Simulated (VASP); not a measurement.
# Ti4Al3 (Pm) in VASP: single point with LDA

Aim: the single point of Ti4Al3 with LDA.

Everything below comes from runs of VASP 6.6.1. Logs are shortened: lines on timing, memory, paths and dates and some standing lists are left out, and cuts for length are marked.

**1. The cell of the first run**

The structure is monoclinic, space group Pm (No. 6). The conventional cell has a = 5.735 Å, b = 4.678 Å, c = 5.735 Å, α = 90.00°, β = 120.00°, γ = 90.00°. Within 3.8 Å of Ti (site symmetry m) lie 6 Al at 2.87 to 3.53 Å and 6 Ti at 2.87 Å. Ti (site symmetry m) has 4 Al at 2.87 to 3.32 Å and 6 Ti at 2.87 Å within 3.8 Å. Within 3.8 Å of Ti (site symmetry m) lie 6 Al at 2.87 to 2.90 Å and 6 Ti at 2.87 Å. Within 3.4 Å of Ti (site symmetry m) lie 4 Al at 2.61 to 2.87 Å and 6 Ti at 2.87 Å. Within 3.4 Å of Al (site symmetry m) lie 4 Al at 2.48 to 3.37 Å and 6 Ti at 2.87 Å. Al (site symmetry m) has 4 Al at 2.48 to 3.37 Å and 8 Ti at 2.61 to 3.53 Å within 3.6 Å. Al (site symmetry m) has 4 Al at 2.68 to 3.22 Å and 6 Ti at 2.87 Å within 3.5 Å.

**2. Single point, LDA**

INCAR reads:

```
SYSTEM = Ti4Al3
PREC = Accurate
ENCUT = 400
EDIFF = 1E-6
ISMEAR = 0
SIGMA = 0.05
LREAL = .False.
LASPH = .True.
NELM = 120
ALGO = Normal
ISIF = 2
LWAVE = .False.
LCHARG = .False.
GGA = CA
NBANDS = 38
GGA_COMPAT = .False.
```

KPOINTS reads:

```
Automatic mesh
0
Gamma
  3 3 3
  0.5 0.5 0.5
```

POSCAR reads:

```
Ti4Al3
1.0
    5.7345200000      0.0000000000      0.0000000000
   -2.8672600000      4.9662400000      0.0000000000
    0.0000000000      0.0000000000      4.6780800000
Ti Al
4 3
Direct
    0.0000000000      0.0000000000      0.0000000000
    0.0000000000      0.5000000000      0.0000000000
    0.5000000000      0.0000000000      0.0000000000
    0.5000000000      0.5000000000      0.0000000000
    0.1666666331      0.8333332662      0.5000000000
    0.5294855127      0.3128866104      0.5000000000
    0.6666666331      0.8333332662      0.5000000000
```

Potentials or basis: VASP PAW LDA potentials, release 64 (Ti_sv, Al).

Run with:

```
> cat potpaw_LDA.64/Ti_sv/POTCAR potpaw_LDA.64/Al/POTCAR > POTCAR
> mpirun -np 1 vasp_std > vasp.out
```

OUTCAR:

```text
SYSTEM = Ti4Al3
   PREC = Accurate
   ENCUT = 400
   EDIFF = 1E-6
   ISMEAR = 0
   LREAL = .False.
   LASPH = .True.
   NELM = 120
   ISIF = 2
   GGA = CA

 ion  position               nearest neighbor table
   1  0.000  0.000  0.000-   5 2.87   7 2.87   5 2.87   7 2.87   3 2.87   3 2.87   4 2.87   2 2.87
                             2 2.87   4 2.87
   2  0.000  0.500  0.000-   5 2.87   5 2.87   4 2.87   4 2.87   1 2.87   1 2.87   3 2.87   3 2.87

   3  0.500  0.000  0.000-   5 2.87   7 2.87   5 2.87   7 2.87   1 2.87   1 2.87   4 2.87   4 2.87
                             2 2.87   2 2.87   6 2.90   6 2.90
   4  0.500  0.500  0.000-   6 2.61   6 2.61   7 2.87   7 2.87   2 2.87   2 2.87   3 2.87   3 2.87
                             1 2.87   1 2.87
   5  0.167  0.833  0.500-   6 2.48   2 2.87   2 2.87   1 2.87   1 2.87   3 2.87   3 2.87   7 2.87
                             7 2.87
   6  0.529  0.313  0.500-   5 2.48   4 2.61   4 2.61   7 2.68   3 2.90   3 2.90   7 3.22
   7  0.667  0.833  0.500-   6 2.68   4 2.87   4 2.87   1 2.87   3 2.87   3 2.87   1 2.87   5 2.87
                             5 2.87   6 3.22

  LATTYP: Found a hexagonal cell.
 ALAT       =     5.7345200000
 C/A-ratio  =     0.8157753395

  Lattice vectors:

 A1 = (   5.7345200000,   0.0000000000,   0.0000000000)
 A2 = (  -2.8672600000,   4.9662400000,   0.0000000000)
 A3 = (   0.0000000000,   0.0000000000,   4.6780800000)

Analysis of symmetry for initial positions (statically):
=====================================================================
 Subroutine PRICEL returns:
 Original cell was already a primitive cell.

 Routine SETGRP: Setting up the symmetry group for a
 hexagonal supercell.

 Subroutine GETGRP returns: Found  2 space group operations
 (whereof  2 operations were pure point group operations)
 out of a pool of 24 trial point group operations.

The static configuration has the point symmetry C_1h.

Analysis of symmetry for dynamics (positions and initial velocities):
=====================================================================
 Subroutine PRICEL returns:
 Original cell was already a primitive cell.

 Routine SETGRP: Setting up the symmetry group for a
 hexagonal supercell.

 Subroutine GETGRP returns: Found  2 space group operations
 (whereof  2 operations were pure point group operations)
 out of a pool of 24 trial point group operations.

The dynamic configuration has the point symmetry C_1h.

 Subroutine INISYM returns: Found  2 space group operations
 (whereof  2 operations are pure point group operations),
 and found     1 'primitive' translations
[... 104 lines left out ...]
   NELM   =    120;   NELMIN=  2; NELMDL= -5     # of ELM steps
   EDIFF  = 0.1E-05   stopping-criterion for ELM
   LREAL  =      F    real-space projection
[... 7 lines left out ...]
   TEBEG  =    0.0;   TEEND  =   0.0 temperature during run
   PSTRESS=    0.0 pullay stress
   NELECT =      57.0000    total number of electrons
   NUPDOWN=      -1.0000    fix difference up-down
   EMIN   =  10.00;   EMAX   =-10.00  energy-range for DOS
   EFERMI =   0.00;   METHOD = LEGACY
   ISMEAR =     0;   SIGMA  =   0.05  broadening in eV -4-tet -1-fermi 0-gaus
   EFERMI_NEDOS =   21; number of points for ismear=-14 and -15
   IALGO  =     38    algorithm
   IMIX   =      4    mixing-type and parameters
     AMIX     =   0.40;   BMIX     =  1.00
     AMIX_MAG =   1.60;   BMIX_MAG =  1.00
  volume/ion in A,a.u.               =      19.03       128.44
  Fermi-wavevector in a.u.,A,eV,Ry     =   1.233585  2.331137 20.704410  1.521731
  Thomas-Fermi vector in A             =   2.368309
   LORBIT       =      0    0 simple, 1 ext, 2 COOP (PROOUT), +10 PAW based schemes
   GGA     = CA    functional components
   LHFCALC =     F    Hartree Fock is set to
   AEXX    =    0.0000 exact exchange contribution
   IVDW    =     0    specifies the selected vdW correction
   LEPSILON=     F    determine dielectric tensor
   LRPA    =     F    only Hartree local field effects (RPA)
 non-spin polarized calculation
 Gauss-broadening in eV      SIGMA  =   0.05
  energy-cutoff  :      400.00
  volume of cell :      133.23
 maximum number of plane-waves:      2430
 NGX is ok and might be reduce to    40
   NGX = 19   NGY = 19   NGZ = 15

 number of electron      56.9999992 magnetization

 Free energy of the ion-electron system (eV)
  ---------------------------------------------------
  ext. energy  EPLUGINS =         0.00000000
  ---------------------------------------------------
  free energy    TOTEN  =       -45.44701153 eV

  energy without entropy =      -45.43434540  energy(sigma->0) =      -45.44067846

 E-fermi :   6.4257     XC(G=0): -10.5725

 val. band max:        6.4222197870   @ k =   0.5000  -0.0000   0.5000
 cond. band min:       6.4313131876   @ k =   0.5000   0.1667   0.1667
 fundamental gap:      0.0090934006
 Fermi energy:         6.4257209240

 k-point     1 :       0.1667    0.1667    0.1667
  band No.  band energies     occupation
      1     -49.7802      2.00000
      2     -49.5708      2.00000
      3     -49.3894      2.00000
      4     -49.3406      2.00000
      5     -26.5614      2.00000
      6     -26.5143      2.00000
[... 973 lines left out ...]
     37       7.7362      0.00000
     38       8.1566      0.00000

 [... further k-points ...]

------------------------ aborting loop because EDIFF is reached ----------------------------------------

  FORCE on cell =-STRESS in cart. coord.  units (eV):
  Direction    XX          YY          ZZ          XY          YZ          ZX
  --------------------------------------------------------------------------------------
  -------------------------------------------------------------------------------------
  Total       -9.0425473     -4.5409226     -3.7191280     -0.4063404      0.0000000      0.0000000
  in kB     -108.7449139    -54.6087538    -44.7259201     -4.8866152      0.0000000      0.0000000
  external PRESSURE =     -69.3598626 kB  Pullay stress =       0.0000000 kB

 VOLUME and BASIS-vectors are now :
 -----------------------------------------------------------------------------
  energy-cutoff  :      400.00
  volume of cell :      133.23
      direct lattice vectors                 reciprocal lattice vectors
     5.734520000  0.000000000  0.000000000     0.174382512  0.100679790  0.000000000
    -2.867260000  4.966240000  0.000000000     0.000000000  0.201359580  0.000000000
     0.000000000  0.000000000  4.678080000     0.000000000  0.000000000  0.213762911

 POSITION                                       TOTAL-FORCE (eV/Angst)
 -----------------------------------------------------------------------------------
      0.00000      0.00000      0.00000         0.395896     -0.367924      0.000000
     -1.43363      2.48312      0.00000        -0.553384     -0.008915      0.000000
      2.86726      0.00000      0.00000        -0.301240      0.109691      0.000000
      1.43363      2.48312      0.00000        -0.009093      0.798126      0.000000
     -1.43363      4.13853      2.33904        -0.317690     -0.842697      0.000000
      2.13922      1.55387      2.33904         0.946256      0.049164      0.000000
      1.43363      4.13853      2.33904        -0.160744      0.262553      0.000000
 -----------------------------------------------------------------------------------
    total drift:                               -0.000345      0.000389      0.000000

  FREE ENERGIE OF THE ION-ELECTRON SYSTEM (eV)
  ---------------------------------------------------
  free  energy   TOTEN  =       -45.4470115296 eV

  energy  without entropy=      -45.4343453963  energy(sigma->0) =      -45.44067846
```

OSZICAR:

```text
N       E                     dE             d eps       ncg     rms          rms(c)
DAV:   1     0.597362983119E+03    0.59736E+03   -0.23975E+04  2288   0.135E+03
DAV:   2     0.247742673477E+02   -0.57259E+03   -0.56114E+03  2298   0.453E+02
DAV:   3    -0.429477982238E+02   -0.67722E+02   -0.65903E+02  3860   0.137E+02
DAV:   4    -0.510046094544E+02   -0.80568E+01   -0.79807E+01  3400   0.405E+01
DAV:   5    -0.515518995384E+02   -0.54729E+00   -0.54674E+00  3604   0.935E+00    0.172E+01
DAV:   6    -0.482382192337E+02    0.33137E+01   -0.67694E+01  3260   0.457E+01    0.172E+01
DAV:   7    -0.483107805912E+02   -0.72561E-01   -0.83150E+01  3180   0.358E+01    0.113E+01
DAV:   8    -0.460030788052E+02    0.23077E+01   -0.10126E+01  3086   0.151E+01    0.625E+00
DAV:   9    -0.457575003193E+02    0.24558E+00   -0.25365E+00  3192   0.777E+00    0.495E+00
DAV:  10    -0.455039651460E+02    0.25354E+00   -0.28379E+00  3552   0.944E+00    0.284E+00
DAV:  11    -0.454820148831E+02    0.21950E-01   -0.74390E-01  3298   0.554E+00    0.212E+00
DAV:  12    -0.454518061207E+02    0.30209E-01   -0.38978E-01  3340   0.338E+00    0.811E-01
DAV:  13    -0.454509619405E+02    0.84418E-03   -0.13274E-01  3176   0.256E+00    0.662E-01
DAV:  14    -0.454471787874E+02    0.37832E-02   -0.43893E-02  3142   0.118E+00    0.147E-01
DAV:  15    -0.454470072375E+02    0.17155E-03   -0.32782E-03  3480   0.380E-01    0.368E-02
DAV:  16    -0.454470075119E+02   -0.27438E-06   -0.16999E-04  3132   0.884E-02    0.193E-02
DAV:  17    -0.454470116059E+02   -0.40940E-05   -0.28615E-05  3312   0.364E-02    0.511E-03
DAV:  18    -0.454470115296E+02    0.76371E-07   -0.58869E-06  2654   0.175E-02
   1 F= -.45447012E+02 E0= -.45440678E+02  d E =-.126661E-01
```

stdout:

```text
POSCAR found type information on POSCAR TiAl
 POSCAR found :  2 types and       7 ions
 scaLAPACK will be used
 LDA part: xc-table for (Slater(with rela. corr.)+CA(PZ))
 , standard interpolation
 POSCAR, INCAR and KPOINTS ok, starting setup
 FFT: planning ... GRIDC
 FFT: planning ... GRID_SOFT
 FFT: planning ... GRID
 WAVECAR not read
 entering main loop
```

It took 2.5 min on 1 thread of Intel Xeon (Emerald Rapids), shared host; peak memory 0.22 GiB.

What came out:

* Free energy: -45.4470 eV
* Pressure: -6.9 GPa
* Largest force: 0.948 eV/Å
* Band gap on the k mesh: zero (an odd number of electrons rules out a gap without spin polarisation)

Forces on the atoms (eV/Å):
```
Ti   0.396 -0.368  0.000
Ti  -0.553 -0.009  0.000
Ti  -0.301  0.110  0.000
Ti  -0.009  0.798  0.000
Al  -0.318 -0.843  0.000
Al   0.946  0.049  0.000
Al  -0.161  0.263  0.000
```

Stress tensor (GPa, compression positive):
```
-10.87  -0.49   0.00
 -0.49  -5.46   0.00
  0.00   0.00  -4.47
```

Caveat: the k points lie up to 0.45 Å⁻¹ apart, too coarse for converged energies and pressures of a metal.
